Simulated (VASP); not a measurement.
Write the native input for VASP 6.6.1 that does the following.

```
Task                   : single point
Functional             : PBE
Potentials or basis    : VASP PAW PBE potentials, release 64 (As, Pt)
Cutoff                 : 500 eV
k mesh                 : 4 × 4 × 4
Occupations            : fermi-dirac, width 0.02 eV
Spin                   : non-collinear spin, zero start, spin-orbit coupling
Dipole correction      : no
Further INCAR settings : ALGO = Normal; EDIFF = 1e-06; NBANDS = 102
```

The structure of As2Pt lies in POSCAR:

```
As2Pt
1.0
    6.0093797585      0.0000000000      0.0000000000
    0.0000000000      6.0093797585      0.0000000000
    0.0000000000      0.0000000000      6.0093797585
As Pt
8 4
Direct
    0.3840512993      0.3840512993      0.3840512993
    0.1159487007      0.6159487007      0.8840512993
    0.8840512993      0.1159487007      0.6159487007
    0.6159487007      0.8840512993      0.1159487007
    0.6159487007      0.6159487007      0.6159487007
    0.8840512993      0.3840512993      0.1159487007
    0.1159487007      0.8840512993      0.3840512993
    0.3840512993      0.1159487007      0.8840512993
    0.0000000000      0.0000000000      0.0000000000
    0.5000000000      0.0000000000      0.5000000000
    0.5000000000      0.5000000000      0.0000000000
    0.0000000000      0.5000000000      0.5000000000
```

The input as run:

INCAR

```
PREC = Accurate
ENCUT = 500
EDIFF = 1E-6
ISMEAR = -1
SIGMA = 0.02
LREAL = F
LASPH = T
NELM = 200
ALGO = Normal
ISIF = 2
LWAVE = F
LCHARG = F
MAGMOM = 0 0 0 0 0 0 0 0 0 0 0 0 0 0 0 0 0 0 0 0 0 0 0 0 0 0 0 0 0 0 0 0 0 0 0 0
LORBIT = 11
LSORBIT = T
GGA_COMPAT = F
LORBMOM = T
LMAXMIX = 4
GGA = PE
NBANDS = 102
```

KPOINTS

```
regular mesh
0
Gamma
  4 4 4
```

Potentials or basis: VASP PAW PBE potentials, release 64 (As, Pt).

The run is started by

```console
$ cat potpaw_PBE.64/As/POTCAR potpaw_PBE.64/Pt/POTCAR > POTCAR
$ mpirun -np 1 vasp_ncl > vasp.out
```

It gave:

```yaml
Pressure: 3.6 GPa
Largest_force: 0.188 eV/Å
Net_moment: 0.00 μB per cell
Valence_electrons_inside_the_program's_atomic_spheres: As 2.76; Pt 9.51
```

Caveat: the cell stands under pressure.

Wall time 16 min on 1 thread of Oxide Virtual Turin-like Processor, on a shared host, peak memory 0.88 GiB.
